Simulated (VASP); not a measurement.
A run of VASP 6.6.1:

INCAR

```
SYSTEM = MgCdS2
  PREC = Accurate
  ENCUT = 600
  EDIFF = 1E-6
  ISMEAR = 0
  SIGMA = 0.01
  LREAL = .FALSE.
  LASPH = .TRUE.
  NELM = 120
  ALGO = Normal
  ISIF = 2
  LWAVE = .FALSE.
  LCHARG = .TRUE.
  GGA = CA
  LELF = .TRUE.
  LVHAR = .TRUE.
  NBANDS = 21
  GGA_COMPAT = .FALSE.
```

The input KPOINTS:

```
Automatic mesh
0
G
  4 4 4
  0 0 0
```

POSCAR

```
MgCdS2
1.0
    2.0409297446      1.1783313374      6.6561560687
   -2.0409297446      1.1783313374      6.6561560687
    0.0000000000     -2.3566626749      6.6561560687
Mg Cd S
1 1 2
Direct
    1.0009461782      0.0009461782      0.0009461782
    0.4990168106      0.4990168106      0.4990168106
    0.3716237048      0.3716237048      0.3716237048
    0.8784133064      0.8784133064      0.8784133064
```

Potentials or basis: VASP PAW LDA potentials, release 64 (Mg, Cd, S).

Launch:

```sh
$ cat potpaw_LDA.64/Mg/POTCAR potpaw_LDA.64/Cd/POTCAR potpaw_LDA.64/S/POTCAR > POTCAR
$ mpirun -np 1 vasp_std > vasp.out
```

Hardware: 1 thread of Intel(R) Xeon(R) Processor (Emerald Rapids), on a shared host.

How long does it take, and how much memory?

Run time: 71 s on 1 thread of Intel(R) Xeon(R) Processor (Emerald Rapids), with other jobs on the host, peak memory 0.33 GiB. Counts: scf iterations 13, k points 13.
